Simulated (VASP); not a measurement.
Here is a VASP 6.6.1 calculation.

Contents of INCAR:

```
ALGO     = Normal         # electronic algorithm
EDIFF    = 1E-6           # SCF threshold, eV
ENCUT    = 500            # plane-wave cutoff, eV
GGA      = CA             # functional
GGA_COMPAT= False        
ISIF     = 2              # what is computed and relaxed
ISMEAR   = 0              # smearing method
LASPH    = True           # aspherical terms in the spheres
LCHARG   = False          # write CHGCAR
LREAL    = False          # projectors in reciprocal space
LWAVE    = False          # write WAVECAR
NBANDS   = 16             # bands
NELM     = 120            # most SCF steps
PREC     = Accurate       # precision mode
SIGMA    = 0.01           # smearing width, eV
```

Contents of KPOINTS:

```
k-points
0
Gamma
  8 8 8
```

Contents of POSCAR:

```
InP
1.0
    0.0000000000      2.9136593883      2.8990910914
    2.9136593883      0.0000000000      2.8990910914
    2.9136593883      2.9136593883      0.0000000000
In P
1 1
Direct
    0.0000000000      0.0000000000      0.0000000000
    0.7500000000      0.7500000000      0.7500000000
```

Potentials or basis: VASP PAW LDA potentials, release 64 (In_d, P).

Launch:

```sh
$ cat potpaw_LDA.64/In_d/POTCAR potpaw_LDA.64/P/POTCAR > POTCAR
$ mpirun -np 1 vasp_std > vasp.out
```

(1) Estimate the band gap on the k mesh.

(2) What does it give for the pressure?

Answers

(1) 0.61 eV.

(2) 0.4 GPa.

Caveat: the cell differs from its parent crystal (z stretched by -0.5 %, x and y held); semilocal functionals underestimate gaps, and a narrow one can read as zero; spin-orbit coupling is left out, which moves the levels of the heavy elements.

Run time: the LDA single point behind this (2 atoms in its input) took 44 s of wall time on one MPI rank of Intel Xeon Platinum 8259CL (Skylake/Cascade Lake). The host was shared, so the time is rough.
